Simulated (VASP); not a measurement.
# Ba2Rh (Fm-3m) in VASP: notebook

Runs on Ba2Rh. Level: r2SCAN. Tasks: single point.

Everything below comes from runs of VASP 6.6.1. Logs are shortened: lines on timing, memory, paths and dates and some standing lists are left out, and cuts for length are marked.

## (1) The cell of the first run

The structure is cubic, space group Fm-3m (No. 225). The conventional cell has a = 7.474 Å, b = 7.474 Å, c = 7.474 Å, α = 90.00°, β = 90.00°, γ = 90.00°. Within 4.3 Å of Rh (site symmetry m-3m) lie 8 Ba at 3.24 Å. Ba (site symmetry -43m) has 4 Rh at 3.24 Å and 6 Ba at 3.74 Å within 4.3 Å.

## (2) Single point, r2SCAN

File POSCAR:

```
Ba2Rh
1.0
    0.0000000000      3.7371683083      3.7371683083
    3.7371683083      0.0000000000      3.7371683083
    3.7371683083      3.7371683083      0.0000000000
Rh Ba
1 2
Direct
    0.0000000000      0.0000000000      0.0000000000
    0.2500000000      0.2500000000      0.2500000000
    0.7500000000      0.7500000000      0.7500000000
```

File INCAR.step1:

```
ALGO = Normal
EDIFF = 1E-5
ENCUT = 550
GGA = PE
GGA_COMPAT = False
ISMEAR = -1
LASPH = True
LCHARG = False
LREAL = False
LWAVE = True
NBANDS = 24
NELM = 120
PREC = Accurate
SIGMA = 0.1
```

File INCAR.step2:

```
ALGO = Normal
EDIFF = 1E-6
ENCUT = 550
GGA_COMPAT = False
ISIF = 2
ISMEAR = -1
ISTART = 1
LASPH = True
LCHARG = False
LMIXTAU = True
LREAL = False
LWAVE = False
METAGGA = R2SCAN
NBANDS = 24
NELM = 120
PREC = Accurate
SIGMA = 0.1
```

File KPOINTS:

```
k-points
0
Gamma
  5 5 5
```

Potentials or basis: VASP PAW PBE potentials, release 64 (Rh_pv, Ba_sv).

Launch:

```console
$ cat potpaw_PBE.64/Rh_pv/POTCAR potpaw_PBE.64/Ba_sv/POTCAR > POTCAR
$ cp INCAR.step1 INCAR
$ mpirun -np 1 vasp_std > vasp.out
$ cp INCAR.step2 INCAR
$ mpirun -np 1 vasp_std > vasp.out
```

OUTCAR:

```text
EDIFF = 1E-6
   ENCUT = 550
   ISIF = 2
   ISMEAR = -1
   ISTART = 1
   LASPH = True
   LREAL = False
   METAGGA = R2SCAN
   NELM = 120
   PREC = Accurate

 ion  position               nearest neighbor table
   1  0.000  0.000  0.000-   3 3.24   3 3.24   3 3.24   2 3.24   3 3.24   2 3.24   2 3.24   2 3.24

   2  0.250  0.250  0.250-   1 3.24   1 3.24   1 3.24   1 3.24   3 3.74   3 3.74   3 3.74   3 3.74
                             3 3.74   3 3.74
   3  0.750  0.750  0.750-   1 3.24   1 3.24   1 3.24   1 3.24   2 3.74   2 3.74   2 3.74   2 3.74
                             2 3.74   2 3.74

  LATTYP: Found a face centered cubic cell.
 ALAT       =     7.4743366166

  Lattice vectors:

 A1 = (   0.0000000000,   3.7371683083,   3.7371683083)
 A2 = (   3.7371683083,   0.0000000000,   3.7371683083)
 A3 = (   3.7371683083,   3.7371683083,   0.0000000000)

Analysis of symmetry for initial positions (statically):
=====================================================================
 Subroutine PRICEL returns:
 Original cell was already a primitive cell.

 Routine SETGRP: Setting up the symmetry group for a
 face centered cubic supercell.

 Subroutine GETGRP returns: Found 48 space group operations
 (whereof 48 operations were pure point group operations)
 out of a pool of 48 trial point group operations.

The static configuration has the point symmetry O_h .

Analysis of symmetry for dynamics (positions and initial velocities):
=====================================================================
 Subroutine PRICEL returns:
 Original cell was already a primitive cell.

 Routine SETGRP: Setting up the symmetry group for a
 face centered cubic supercell.

 Subroutine GETGRP returns: Found 48 space group operations
 (whereof 48 operations were pure point group operations)
 out of a pool of 48 trial point group operations.

The dynamic configuration has the point symmetry O_h .

 Subroutine INISYM returns: Found 48 space group operations
 (whereof 48 operations are pure point group operations),
 and found     1 'primitive' translations

----------------------------------------------------------------------------------------

                                     Primitive cell

  volume of cell :     104.3898

  direct lattice vectors                    reciprocal lattice vectors
[... 70 lines left out ...]
   LSORBIT =      F    spin-orbit coupling
   LASPH  =      T    aspherical Exc in radial PAW
   ENCUT  =  550.0 eV  40.42 Ry    6.36 a.u.  10.11 10.11 10.11*2*pi/ulx,y,z
   NELM   =    120;   NELMIN=  2; NELMDL=  0     # of ELM steps
   EDIFF  = 0.1E-05   stopping-criterion for ELM
   LREAL  =      F    real-space projection
   EDIFFG = 0.1E-04   stopping-criterion for IOM
   NSW    =      0    number of steps for IOM
   IBRION =     -1    ionic relax: 0-MD 1-quasi-New 2-CG
   NFREE  =      0    steps in history (QN), initial steepest desc. (CG)
   ISIF   =      2    stress and relaxation
   ISYM   =      2    0-nonsym 1-usesym 2-fastsym
   POTIM  = 0.5000    time-step for ionic-motion
   TEBEG  =    0.0;   TEEND  =   0.0 temperature during run
   PSTRESS=    0.0 pullay stress
   NELECT =      35.0000    total number of electrons
   NUPDOWN=      -1.0000    fix difference up-down
   EMIN   =  10.00;   EMAX   =-10.00  energy-range for DOS
   EFERMI =   0.00;   METHOD = LEGACY
   ISMEAR =    -1;   SIGMA  =   0.10  broadening in eV -4-tet -1-fermi 0-gaus
   EFERMI_NEDOS =   21; number of points for ismear=-14 and -15
   IALGO  =     38    algorithm
   IMIX   =      4    mixing-type and parameters
     AMIX     =   0.40;   BMIX     =  1.00
     AMIX_MAG =   1.60;   BMIX_MAG =  1.00
  volume/ion in A,a.u.               =      34.80       234.82
  Fermi-wavevector in a.u.,A,eV,Ry     =   1.137308  2.149201 17.598729  1.293470
  Thomas-Fermi vector in A             =   2.274013
   LORBIT       =      0    0 simple, 1 ext, 2 COOP (PROOUT), +10 PAW based schemes
   METAGGA = R2SCAN    functional components
   LHFCALC =     F    Hartree Fock is set to
   AEXX    =    0.0000 exact exchange contribution
   IVDW    =     0    specifies the selected vdW correction
   LEPSILON=     F    determine dielectric tensor
   LRPA    =     F    only Hartree local field effects (RPA)
 non-spin polarized calculation
  energy-cutoff  :      550.00
  volume of cell :      104.39
 maximum number of plane-waves:      3119
   NGX = 21   NGY = 21   NGZ = 21

 number of electron      34.9999998 magnetization

 Free energy of the ion-electron system (eV)
  ---------------------------------------------------
  ext. energy  EPLUGINS =         0.00000000
  ---------------------------------------------------
  free energy    TOTEN  =       -77.39633161 eV

  energy without entropy =      -77.33018460  energy(sigma->0) =      -77.36325811

 E-fermi :   3.8191     XC(G=0):  -9.6779

 val. band max:        3.6809495664   @ k =   0.4000   0.0000   0.0000
 cond. band min:       3.8312454789   @ k =  -0.2000   0.2000   0.0000
 fundamental gap:      0.1502959126
 Fermi energy:         3.8190869430

 k-point     1 :       0.0000    0.0000    0.0000
  band No.  band energies     occupation
      1     -42.7448      2.00000
      2     -42.7448      2.00000
      3     -42.7448      2.00000
      4     -25.4602      2.00000
      5     -25.1102      2.00000
      6     -10.5982      2.00000
[... 259 lines left out ...]
     23       6.9863      0.00000
     24       7.9043      0.00000

------------------------ aborting loop because EDIFF is reached ----------------------------------------

  FORCE on cell =-STRESS in cart. coord.  units (eV):
  Direction    XX          YY          ZZ          XY          YZ          ZX
  --------------------------------------------------------------------------------------
  -------------------------------------------------------------------------------------
  Total        0.9426950      0.9426950      0.9426950     -0.0000000      0.0000000      0.0000000
  in kB       14.4685106     14.4685106     14.4685106     -0.0000000      0.0000000      0.0000000
  external PRESSURE =      14.4685106 kB  Pullay stress =       0.0000000 kB

 VOLUME and BASIS-vectors are now :
 -----------------------------------------------------------------------------
  energy-cutoff  :      550.00
  volume of cell :      104.39
      direct lattice vectors                 reciprocal lattice vectors
     0.000000000  3.737168308  3.737168308    -0.133791138  0.133791138  0.133791138
     3.737168308  0.000000000  3.737168308     0.133791138 -0.133791138  0.133791138
     3.737168308  3.737168308  0.000000000     0.133791138  0.133791138 -0.133791138

 POSITION                                       TOTAL-FORCE (eV/Angst)
 -----------------------------------------------------------------------------------
      0.00000      0.00000      0.00000        -0.000000      0.000000     -0.000000
      1.86858      1.86858      1.86858         0.000000     -0.000000     -0.000000
      5.60575      5.60575      5.60575        -0.000000      0.000000      0.000000
 -----------------------------------------------------------------------------------
    total drift:                               -0.000000      0.000000      0.000000

  FREE ENERGIE OF THE ION-ELECTRON SYSTEM (eV)
  ---------------------------------------------------
  free  energy   TOTEN  =       -77.3963316085 eV

  energy  without entropy=      -77.3301846027  energy(sigma->0) =      -77.36325811
```

OUTCAR.step1:

```text
EDIFF = 1E-5
   ENCUT = 550
   GGA = PE
   ISMEAR = -1
   LASPH = True
   LREAL = False
[... 478 lines left out ...]
      0.00000      0.00000      0.00000         0.000000      0.000000     -0.000000
      1.86858      1.86858      1.86858        -0.000000     -0.000000      0.000000
      5.60575      5.60575      5.60575         0.000000      0.000000      0.000000
 -----------------------------------------------------------------------------------
    total drift:                               -0.000000      0.000000      0.000000

  FREE ENERGIE OF THE ION-ELECTRON SYSTEM (eV)
  ---------------------------------------------------
  free  energy   TOTEN  =       -11.3295248169 eV

  energy  without entropy=      -11.2559156875  energy(sigma->0) =      -11.29272025
```

OSZICAR.step1:

```text
N       E                     dE             d eps       ncg     rms          rms(c)
DAV:   1     0.283409762420E+03    0.28341E+03   -0.18322E+04   544   0.137E+03
DAV:   2     0.259457377971E+01   -0.28082E+03   -0.27211E+03   616   0.324E+02
DAV:   3    -0.112983090195E+02   -0.13893E+02   -0.13725E+02   664   0.711E+01
DAV:   4    -0.119250941760E+02   -0.62679E+00   -0.62635E+00   720   0.110E+01
DAV:   5    -0.119305423177E+02   -0.54481E-02   -0.54473E-02   624   0.110E+00    0.625E+00
DAV:   6    -0.117109817366E+02    0.21956E+00   -0.27007E+00   624   0.735E+00    0.694E+00
DAV:   7    -0.114267705525E+02    0.28421E+00   -0.18535E+00   544   0.723E+00    0.254E+00
DAV:   8    -0.113280404846E+02    0.98730E-01   -0.20585E-01   528   0.272E+00    0.638E-01
DAV:   9    -0.113295720076E+02   -0.15315E-02   -0.16811E-02   776   0.552E-01    0.261E-01
DAV:  10    -0.113296309015E+02   -0.58894E-04   -0.28075E-03   592   0.316E-01    0.616E-02
DAV:  11    -0.113295300303E+02    0.10087E-03   -0.54580E-04   576   0.116E-01    0.284E-02
DAV:  12    -0.113295248169E+02    0.52134E-05   -0.43914E-05   552   0.377E-02
   1 F= -.11329525E+02 E0= -.11292720E+02  d E =-.736091E-01
```

Wall time 1.9 min (1 thread of Intel Xeon 8481C, shared host); peak memory 0.27 GiB.

Results:

```
Free energy            : -77.3963 eV
Pressure               : 1.4 GPa
Band gap on the k mesh : zero (an odd number of electrons rules out a gap without spin polarisation)
```

Levels at points of the mesh, in eV from the Fermi level:
```
           k point  band 15  band 16  band 17  band 18  band 19  band 20  band 21  band 22
(0.00, 0.00, 0.00)    -1.20    -1.20    -1.20    -0.31    -0.31    -0.31     1.97     1.97
```

Caveat: the PAW data sets were made with another functional, which shifts forces and pressure a little; spin-orbit coupling is left out, which moves the levels of the heavy elements.

## (3) Single point, r2SCAN

This run uses another cell than the first one, of 35.33 Å³/atom.

File POSCAR:

```
Ba2Rh
1.0
    0.0000000000      3.7560432159      3.7560432159
    3.7560432159      0.0000000000      3.7560432159
    3.7560432159      3.7560432159      0.0000000000
Rh Ba
1 2
Direct
    0.0000000000      0.0000000000      0.0000000000
    0.2500000000      0.2500000000      0.2500000000
    0.7500000000      0.7500000000      0.7500000000
```

File INCAR.step1:

```
  ALGO = Normal
  EDIFF = 1E-5
  ENCUT = 550
  GGA = PE
  GGA_COMPAT = False
  ISMEAR = -1
  LASPH = True
  LCHARG = False
  LREAL = False
  LWAVE = True
  NBANDS = 24
  NELM = 120
  PREC = Accurate
  SIGMA = 0.1
```

File INCAR.step2:

```
  ALGO = Normal
  EDIFF = 1E-6
  ENCUT = 550
  GGA_COMPAT = False
  ISIF = 2
  ISMEAR = -1
  ISTART = 1
  LASPH = True
  LCHARG = False
  LMIXTAU = True
  LREAL = False
  LWAVE = False
  METAGGA = R2SCAN
  NBANDS = 24
  NELM = 120
  PREC = Accurate
  SIGMA = 0.1
```

KPOINTS is that of step 2.

Potentials or basis: VASP PAW PBE potentials, release 64 (Rh_pv, Ba_sv).

Launch:

```console
$ cat potpaw_PBE.64/Rh_pv/POTCAR potpaw_PBE.64/Ba_sv/POTCAR > POTCAR
$ cp INCAR.step1 INCAR
$ mpirun -np 1 vasp_std > vasp.out
$ cp INCAR.step2 INCAR
$ mpirun -np 1 vasp_std > vasp.out
```

Run time: 2.7 min. Hardware: 1 thread of Intel Xeon 8481C, shared host; peak memory 0.29 GiB.

It converged, with:

```
Free energy            : -77.4083 eV
Pressure               : 0.9 GPa
Band gap on the k mesh : zero (an odd number of electrons rules out a gap without spin polarisation)
```

Levels at points of the mesh, in eV from the Fermi level:
| k point | band 14 | band 15 | band 16 | band 17 | band 18 | band 19 | band 20 | band 21 | band 22 | band 23 |
| --- | --- | --- | --- | --- | --- | --- | --- | --- | --- | --- |
| (0.00, 0.00, 0.00) | -2.03 | -1.18 | -1.18 | -1.18 | -0.28 | -0.28 | -0.28 | 1.95 | 1.95 | 3.91 |

Caveat: the PAW data sets were made with another functional, which shifts forces and pressure a little; spin-orbit coupling is left out, which moves the levels of the heavy elements.

The gap in the log of VASP goes by the Fermi energy; the results here count the filled bands.